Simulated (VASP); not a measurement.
Crystal: AlRh2.

```
Al Rh
1.0
     0.00000    2.75293    2.75293
     2.75293    0.00000    2.75293
     2.75293    2.75293    0.00000
Al Rh
1 2
Direct
  0.00000 0.00000 0.00000
  0.75000 0.75000 0.75000
  0.25000 0.25000 0.25000
```

The cell was generated, and may not be a known phase.

```yaml
Program: VASP 6.6.1
Task: relaxation of cell and atoms
Functional: PBE
Potentials_or_basis: VASP PAW PBE potentials, release 64 (Al, Rh_pv)
Cutoff: 500 eV
k_mesh: 6 × 6 × 6
Occupations: gaussian, width 0.1 eV
Spin: no spin polarisation
```

At the start: pressure 26.2 GPa; volume 13.91 Å³/atom.

Question: Where does the relaxation end?

Answer: Over 4 steps the energy falls by 134.1 meV/atom and the volume is 15.76 Å³/atom (+13.3 %); space group Fm-3m (No. 225, to 0.1 Å) before and after.

Step by step:
| step | energy change (eV) | largest force (eV/Å) | pressure (GPa) | volume (Å³) |
| --- | --- | --- | --- | --- |
| 1 | 0.0000 | 0.0000 | 26.24 | 41.73 |
| 2 | 0.3161 | 0.0000 | -19.67 | 57.05 |
| 3 | -0.4015 | 0.0000 | -0.94 | 47.52 |
| 4 | -0.4023 | 0.0000 | -0.15 | 47.28 |

Final structure:
```
Al Rh
1.0
     0.00000    2.86998    2.86998
     2.86998    0.00000    2.86998
     2.86998    2.86998    0.00000
Al Rh
1 2
Cartesian
  0.0000 0.0000 0.0000
  4.3050 4.3050 4.3050
  1.4350 1.4350 1.4350
```

Run time: the PBE cell relaxation behind this (3 atoms in its input) took 57 s of wall time on one MPI rank of Intel Xeon 8481C. Command: `mpirun -np 1 vasp_std > vasp.out`. The host was shared with other jobs, which can slow a run.
